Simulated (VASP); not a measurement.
## K2S: single point with PBE

Crystal: K2S.

```xyz
3
Lattice="0.0000 3.6568 3.6568 3.6568 0.0000 3.6568 3.6568 3.6568 0.0000" Properties=species:S:1:pos:R:3 pbc="T T T"
K     1.8284    1.8284    1.8284
K     5.4853    5.4853    5.4853
S     0.0000    0.0000    0.0000
```

This cell differs from its parent crystal: volume scaled by 0.96.

- Program: VASP 6.6.1
- Task: single point
- Functional: PBE
- Potentials or basis: VASP PAW PBE potentials, release 64 (K_sv, S)
- Cutoff: 500 eV
- k mesh: 6 × 6 × 6
- Occupations: fermi-dirac, width 0.05 eV
- Spin: no spin polarisation
- Dipole correction: no
- Further INCAR settings: ALGO = Normal; EDIFF = 1e-06; NBANDS = 19

```
Pressure               : 1.3 GPa
Band gap on the k mesh : 2.48 eV, indirect (least direct gap 2.71 eV)
```

Levels at points of the mesh, in eV from the valence-band top:
```csv
k point,band 10,band 11,band 12,band 13,band 14,band 15
"(0.00, 0.00, 0.00)",-0.23,-0.23,-0.23,2.48,5.47,5.47
"(0.50, 0.00, 0.00)",-0.64,-0.08,-0.08,4.79,5.19,5.87
"(0.50, 0.50, 0.00)",-0.78,0.00,0.00,3.52,5.36,6.66
```

Run time: 20 s on 1 thread of Intel(R) Xeon(R) 6975P-C (Granite Rapids), on a shared host, peak memory 0.23 GiB.

 A k mesh can miss the band edges.
